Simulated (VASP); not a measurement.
**MgSi: single point with PBEsol**

MgSi:

```xyz
2
Lattice="2.9072 -0.0222 -0.0116 -0.0222 2.9067 -0.0009 -0.0163 -0.0013 4.0601" Properties=species:S:1:pos:R:3 pbc="T T T"
Mg    0.1481    2.8426    4.0246
Si    1.5029    1.4313    1.9441
```

```
Program                : VASP 6.6.1
Task                   : single point
Functional             : PBEsol
Potentials or basis    : VASP PAW PBE potentials, release 64 (Mg, Si)
Cutoff                 : 520 eV
k mesh                 : 7 × 7 × 5
Occupations            : methfessel-paxton, width 0.1 eV
Spin                   : no spin polarisation
Dipole correction      : no
Further INCAR settings : ALGO = Normal; EDIFF = 1e-07; NBANDS = 10
```

```yaml
Pressure: -1.0 GPa
Largest_force: 0.320 eV/Å
Band_gap_on_the_k_mesh: zero (band 3 reaches 10.83 eV, above the bottom of band 4 at 4.85 eV)
```

Forces on the atoms (eV/Å):
```
Mg  -0.215  0.084 -0.222
Si   0.215 -0.084  0.222
```

Stress tensor (GPa, compression positive):
```
-2.67  0.09  0.64
 0.09 -2.60 -0.09
 0.64 -0.09  2.24
```

Levels at points of the mesh, in eV from the Fermi level:
| k point | band 1 | band 2 | band 3 | band 4 | band 5 | band 6 | band 7 |
| --- | --- | --- | --- | --- | --- | --- | --- |
| (0.00, 0.00, 0.00) | -11.28 | -2.70 | -0.77 | 4.27 | 4.38 | 5.42 | 8.33 |

Run time: 19 s on 1 thread of Intel Xeon 6975P-C (shared host), peak memory 0.18 GiB.

Caveat: the PAW data sets were made with another functional, which shifts forces and pressure a little.
